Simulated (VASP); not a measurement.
# Nb3Sn (Pm-3n) in VASP: single point with PBEsol

Aim: the single point of Nb3Sn with PBEsol.

All numbers are computed with VASP 6.6.1; they aren't measurements. Logs are shortened: lines on timing, memory, paths and dates and some standing lists are left out, and cuts for length are marked.

### 1 The cell of the first run

Symmetry: Pm-3n, No. 223, cubic system. Conventional cell: a = 5.347 Å, b = 5.347 Å, c = 5.347 Å, α = 90.00°, β = 90.00°, γ = 90.00°. Within 3.5 Å of Nb (site symmetry -4m2) lie 10 Nb at 2.67 to 3.27 Å and 4 Sn at 2.99 Å. Sn (site symmetry m-3) has 12 Nb at 2.99 Å within 3.9 Å.

### 2 Single point, PBEsol, non-collinear spin, zero start, spin-orbit coupling

File INCAR:

```
SYSTEM = Nb3Sn
  PREC = Accurate
  ENCUT = 520
  EDIFF = 1E-6
  ISMEAR = 1
  SIGMA = 0.0366
  LREAL = .False.
  LASPH = .True.
  NELM = 150
  ALGO = Normal
  ISIF = 2
  LWAVE = .False.
  LCHARG = .False.
  LNONCOLLINEAR = .True.
  MAGMOM = 0 0 0 0 0 0 0 0 0 0 0 0 0 0 0 0 0 0 0 0 0 0 0 0
  LORBIT = 11
  LSORBIT = .True.
  GGA_COMPAT = .False.
  LORBMOM = .True.
  LMAXMIX = 4
  GGA = PS
  NBANDS = 124
```

File KPOINTS:

```
regular mesh
0
Gamma
  5 5 5
  0 0 0
```

File POSCAR:

```
Nb3Sn
1.0
    5.3468290000      0.0000000000      0.0000000000
    0.0000000000      5.3468290000      0.0000000000
    0.0000000000      0.0000000000      5.3468290000
Nb Sn
6 2
Direct
    0.2500000000      0.0000000000      0.5000000000
    0.5000000000      0.7500000000      0.0000000000
    0.7500000000      0.0000000000      0.5000000000
    0.5000000000      0.2500000000      0.0000000000
    0.0000000000      0.5000000000      0.7500000000
    0.0000000000      0.5000000000      0.2500000000
    0.0000000000      0.0000000000      0.0000000000
    0.5000000000      0.5000000000      0.5000000000
```

Potentials or basis: VASP PAW PBE potentials, release 64 (Nb_sv, Sn_d).

Run with:

```bash
$ cat potpaw_PBE.64/Nb_sv/POTCAR potpaw_PBE.64/Sn_d/POTCAR > POTCAR
$ mpirun -np 1 vasp_ncl > vasp.out
```

OUTCAR:

```text
SYSTEM = Nb3Sn
   PREC = Accurate
   ENCUT = 520
   EDIFF = 1E-6
   ISMEAR = 1
   LREAL = .False.
   LASPH = .True.
   NELM = 150
   ISIF = 2
   LNONCOLLINEAR = .True.
   LORBIT = 11
   LSORBIT = .True.
   GGA = PS

 ion  position               nearest neighbor table
   1  0.250  0.000  0.500-   3 2.67   3 2.67   8 2.99   7 2.99   8 2.99   7 2.99
   2  0.500  0.750  0.000-   4 2.67   4 2.67   8 2.99   8 2.99   7 2.99   7 2.99
   3  0.750  0.000  0.500-   1 2.67   1 2.67   8 2.99   7 2.99   8 2.99   7 2.99
   4  0.500  0.250  0.000-   2 2.67   2 2.67   8 2.99   8 2.99   7 2.99   7 2.99
   5  0.000  0.500  0.750-   6 2.67   6 2.67   8 2.99   7 2.99   7 2.99   8 2.99
   6  0.000  0.500  0.250-   5 2.67   5 2.67   8 2.99   7 2.99   7 2.99   8 2.99
   7  0.000  0.000  0.000-   1 2.99   2 2.99   3 2.99   4 2.99   5 2.99   6 2.99   1 2.99   3 2.99
                             5 2.99   6 2.99   2 2.99   4 2.99
   8  0.500  0.500  0.500-   1 2.99   2 2.99   3 2.99   4 2.99   5 2.99   6 2.99   2 2.99   4 2.99
                             1 2.99   3 2.99   5 2.99   6 2.99

  LATTYP: Found a simple cubic cell.
 ALAT       =     5.3468290000

  Lattice vectors:

 A1 = (   5.3468290000,   0.0000000000,   0.0000000000)
 A2 = (   0.0000000000,   5.3468290000,   0.0000000000)
 A3 = (   0.0000000000,   0.0000000000,   5.3468290000)

Analysis of symmetry for initial positions (statically):
=====================================================================
 Subroutine PRICEL returns:
 Original cell was already a primitive cell.

 Routine SETGRP: Setting up the symmetry group for a
 simple cubic supercell.

 Subroutine GETGRP returns: Found 48 space group operations
 (whereof 24 operations were pure point group operations)
 out of a pool of 48 trial point group operations.

The static configuration has the point symmetry T_h .
 The point group associated with its full space group is O_h .

Analysis of symmetry for dynamics (positions and initial velocities):
=====================================================================
 Subroutine PRICEL returns:
 Original cell was already a primitive cell.

 Routine SETGRP: Setting up the symmetry group for a
 simple cubic supercell.

 Subroutine GETGRP returns: Found 48 space group operations
 (whereof 24 operations were pure point group operations)
 out of a pool of 48 trial point group operations.

The dynamic configuration has the point symmetry T_h .
 The point group associated with its full space group is O_h .

Analysis of structural, dynamic, and magnetic symmetry:
=====================================================================
 Subroutine PRICEL returns:
 Original cell was already a primitive cell.

 Routine SETGRP: Setting up the symmetry group for a
 simple cubic supercell.

 Subroutine GETGRP returns: Found 48 space group operations
 (whereof 24 operations were pure point group operations)
 out of a pool of 48 trial point group operations.

The overall configuration has the point symmetry T_h .
 The point group associated with its full space group is O_h .

 Subroutine INISYM returns: Found 48 space group operations
 (whereof 24 operations are pure point group operations),
 and found     1 'primitive' translations

----------------------------------------------------------------------------------------

                                     Primitive cell

  volume of cell :     152.8583

  direct lattice vectors                    reciprocal lattice vectors
     5.346829000  0.000000000  0.000000000     0.187026741  0.000000000  0.000000000
     0.000000000  5.346829000  0.000000000     0.000000000  0.187026741  0.000000000
     0.000000000  0.000000000  5.346829000     0.000000000  0.000000000  0.187026741

  length of vectors
     5.346829000  5.346829000  5.346829000     0.187026741  0.187026741  0.187026741

  position of ions in fractional coordinates (direct lattice)
     0.250000000  0.000000000  0.500000000
     0.500000000  0.750000000  0.000000000
     0.750000000  0.000000000  0.500000000
     0.500000000  0.250000000  0.000000000
     0.000000000  0.500000000  0.750000000
     0.000000000  0.500000000  0.250000000
     0.000000000  0.000000000  0.000000000
[... 1345 lines left out ...]
  Total       -7.8876213     -7.8876213     -7.8876213     -0.0000000     -0.0000000      0.0000000
  in kB      -82.6737717    -82.6737717    -82.6737717     -0.0000000     -0.0000000      0.0000000
  external PRESSURE =     -82.6737717 kB  Pullay stress =       0.0000000 kB

 VOLUME and BASIS-vectors are now :
 -----------------------------------------------------------------------------
  energy-cutoff  :      520.00
  volume of cell :      152.86
      direct lattice vectors                 reciprocal lattice vectors
     5.346829000  0.000000000  0.000000000     0.187026741  0.000000000  0.000000000
     0.000000000  5.346829000  0.000000000     0.000000000  0.187026741  0.000000000
     0.000000000  0.000000000  5.346829000     0.000000000  0.000000000  0.187026741

 POSITION                                       TOTAL-FORCE (eV/Angst)
 -----------------------------------------------------------------------------------
      1.33671      0.00000      2.67341         0.000000     -0.000000     -0.000000
      2.67341      4.01012      0.00000         0.000000     -0.000000     -0.000000
      4.01012      0.00000      2.67341        -0.000000     -0.000000     -0.000000
      2.67341      1.33671      0.00000        -0.000000      0.000000     -0.000000
      0.00000      2.67341      4.01012         0.000000      0.000000      0.000000
      0.00000      2.67341      1.33671         0.000000     -0.000000      0.000000
      0.00000      0.00000      0.00000         0.000000      0.000000     -0.000000
      2.67341      2.67341      2.67341         0.000000      0.000000     -0.000000
 -----------------------------------------------------------------------------------
    total drift:                                0.000000     -0.000000      0.000000

  FREE ENERGIE OF THE ION-ELECTRON SYSTEM (eV)
  ---------------------------------------------------
  free  energy   TOTEN  =       -76.3382501140 eV

  energy  without entropy=      -76.3365137276  energy(sigma->0) =      -76.33767132

 orbital moment (x)

 # of ion     p       d       tot
 ----------------------------------------
  1         0.000   0.000   0.000
  2        -0.000  -0.000  -0.000
  3         0.000  -0.000  -0.000
  4        -0.000   0.000   0.000
  5        -0.000   0.000   0.000
  6         0.000  -0.000  -0.000
  7        -0.000   0.000  -0.000
  8        -0.000   0.000  -0.000
 ----------------------------------------
           -0.000   0.000   0.000

 orbital moment (y)

 # of ion     p       d       tot
 ----------------------------------------
  1        -0.000  -0.000  -0.000
  2        -0.000  -0.000  -0.000
  3         0.000  -0.000  -0.000
  4        -0.000   0.000   0.000
  5         0.000   0.000   0.000
  6        -0.000   0.000   0.000
  7        -0.000  -0.000  -0.000
  8         0.000   0.000   0.000
 ----------------------------------------
            0.000  -0.000  -0.000

 orbital moment (z)

 # of ion     p       d       tot
 ----------------------------------------
  1         0.000   0.000   0.000
  2         0.000   0.000   0.000
  3         0.000   0.000   0.000
  4         0.000   0.000   0.000
  5         0.000   0.000   0.000
  6         0.000   0.000   0.000
  7         0.000   0.000   0.000
  8         0.000   0.000   0.000
 ----------------------------------------
            0.000   0.000   0.000

 Spin-Orbit-Coupling matrix elements

 Ion:    1  E_soc:     -0.1794017
 l=   1
     0.0000000    -0.0269239    -0.0268853
    -0.0269239     0.0000000    -0.0268853
    -0.0268853    -0.0268853     0.0000000
 l=   2
     0.0000000    -0.0006405     0.0000000    -0.0004352    -0.0023191
    -0.0006405     0.0000000    -0.0019889    -0.0006405    -0.0006630
     0.0000000    -0.0019889     0.0000000    -0.0017630     0.0000000
    -0.0004352    -0.0006405    -0.0017630     0.0000000    -0.0005561
    -0.0023191    -0.0006630     0.0000000    -0.0005561     0.0000000
 l=   3
     0.0000000     0.0000000     0.0000000     0.0000000     0.0000000     0.0000000     0.0000000
     0.0000000     0.0000000     0.0000000     0.0000000     0.0000000     0.0000000     0.0000000
     0.0000000     0.0000000     0.0000000     0.0000000     0.0000000     0.0000000     0.0000000
     0.0000000     0.0000000     0.0000000     0.0000000     0.0000000     0.0000000     0.0000000
[... 129 lines left out ...]
 l=   2
     0.0000000    -0.0012082     0.0000000    -0.0012082    -0.0048369
    -0.0012082     0.0000000    -0.0036323    -0.0012082    -0.0012046
     0.0000000    -0.0036323     0.0000000    -0.0036231     0.0000000
    -0.0012082    -0.0012082    -0.0036231     0.0000000    -0.0012139
    -0.0048369    -0.0012046     0.0000000    -0.0012139     0.0000000
 l=   3
     0.0000000     0.0000000     0.0000000     0.0000000     0.0000000     0.0000000     0.0000000
     0.0000000     0.0000000     0.0000000     0.0000000     0.0000000     0.0000000     0.0000000
     0.0000000     0.0000000     0.0000000     0.0000000     0.0000000     0.0000000     0.0000000
     0.0000000     0.0000000     0.0000000     0.0000000     0.0000000     0.0000000     0.0000000
     0.0000000     0.0000000     0.0000000     0.0000000     0.0000000     0.0000000     0.0000000
     0.0000000     0.0000000     0.0000000     0.0000000     0.0000000     0.0000000     0.0000000
     0.0000000     0.0000000     0.0000000     0.0000000     0.0000000     0.0000000     0.0000000

 total charge

# of ion       s       p       d       tot
------------------------------------------
    1        2.181   5.993   2.477  10.650
    2        2.181   5.993   2.477  10.650
    3        2.181   5.993   2.477  10.650
    4        2.181   5.993   2.477  10.650
    5        2.181   5.993   2.477  10.650
    6        2.181   5.993   2.477  10.650
    7        1.079   1.413  10.047  12.538
    8        1.079   1.413  10.047  12.538
--------------------------------------------------
tot         15.241  38.783  34.954  88.979

 magnetization (x)

# of ion       s       p       d       tot
------------------------------------------
    1        0.000   0.000   0.000   0.000
    2        0.000   0.000  -0.000  -0.000
    3        0.000   0.000   0.000   0.000
    4        0.000  -0.000  -0.000  -0.000
    5        0.000  -0.000   0.000  -0.000
    6        0.000   0.000   0.000   0.000
    7       -0.000   0.000   0.000  -0.000
    8        0.000   0.000   0.000   0.000
--------------------------------------------------
tot          0.000  -0.000  -0.000  -0.000

 magnetization (y)

# of ion       s       p       d       tot
------------------------------------------
    1        0.000   0.000  -0.000  -0.000
    2        0.000   0.000   0.000   0.000
    3        0.000   0.000  -0.000  -0.000
    4        0.000   0.000   0.000   0.000
    5       -0.000   0.000   0.000   0.000
    6       -0.000   0.000   0.000   0.000
    7       -0.000  -0.000  -0.000  -0.000
    8        0.000   0.000  -0.000   0.000
--------------------------------------------------
tot         -0.000   0.000  -0.000  -0.000

 magnetization (z)

# of ion       s       p       d       tot
------------------------------------------
    1       -0.000   0.000   0.000   0.000
    2       -0.000   0.000   0.000   0.000
    3       -0.000   0.000   0.000   0.000
    4       -0.000  -0.000   0.000   0.000
    5        0.000   0.000   0.000   0.000
    6        0.000   0.000   0.000   0.000
    7        0.000  -0.000   0.000   0.000
    8        0.000   0.000   0.000   0.000
--------------------------------------------------
tot         -0.000   0.000   0.000   0.000
```

Wall time 6.8 min (1 thread of Intel Xeon Platinum 8124M at 3.00GHz (Skylake/Cascade Lake), shared host); peak memory 0.62 GiB.

What came out:

- Free energy: -76.3383 eV
- Pressure: -8.3 GPa
- Net moment: 0.00 μB per cell
- Valence electrons inside the program's atomic spheres: Nb 10.65; Sn 12.54

Moments on the atoms (μB; x, y, z):
```
Nb  0.00 0.00 0.00
Nb  0.00 0.00 0.00
Nb  0.00 0.00 0.00
Nb  0.00 0.00 0.00
Nb  0.00 0.00 0.00
Nb  0.00 0.00 0.00
Sn  0.00 0.00 0.00
Sn  0.00 0.00 0.00
```

Caveat: the cell stands under tension; the PAW data sets were made with another functional, which shifts forces and pressure a little.
